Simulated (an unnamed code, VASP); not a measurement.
**MgO2: VASP beside the unnamed code**

```
CELL_PARAMETERS angstrom
1.68500 0.97283 3.58133
-1.68500 0.97283 3.58133
0.00000 -1.94567 3.58133
ATOMIC_POSITIONS crystal
Mg 0.00000 0.00000 0.00000
O 0.42879 0.42879 0.42879
O 0.57121 0.57121 0.57121
```

Change from the starting cell: strain +0.050 along x and y, +0.025 along z, atoms carried along.

Alike in both runs: task single point; functional r2SCAN; k mesh 12 × 12 × 12; occupations gaussian, width 0.05 eV; no spin polarisation.

```csv
,VASP,unnamed code
version,VASP 6.6.1,unnamed code
potentials or method,"VASP PAW PBE potentials, release 64 (Mg_sv, O)","scalar-relativistic, plane waves, PAW"
plane-wave cutoff (eV),920,500
valence electrons in the cell,22,22
```

|  | VASP | unnamed code | unnamed code less VASP |
| --- | --- | --- | --- |
| gap on the k mesh at the Fermi level (eV) | 2.55 | 2.56 | +0.012 |
| least direct gap on the mesh (eV) | 2.55 | 2.56 | +0.012 |
| pressure (GPa) | -15.5 | -16.0 | -0.52 |
| traceless stress, the component that is largest in VASP (GPa) | -0.28 | -1.04 | -0.762 |
| rms of the force components (eV/Å) | 0.078 | 0.149 | +0.0708 |

VASP's potentials were made for PBE, not for r2SCAN. Atom by atom the forces differ by 0.071 eV/Å (rms over components).

Time and hardware:

|  | VASP | unnamed code |
| --- | --- | --- |
| wall time | not given | 16 s |
| run on | 1 core | 1 thread |
| processor | Intel Xeon 6975P-C (Granite Rapids) | AMD EPYC (Zen 3) |
| launch command | `mpirun -np 1 vasp_std > vasp.out` | `dft run input.yaml --threads 1 --pin off --max-ram 2560MiB --backend cpu --events-out ev --progress --plain --runs-dir out` |

Each time is that of a single run on a host shared with other jobs, which can slow it. A time includes anything else that the run computed. The unnamed code was a development build. These times show the scale of the cost.
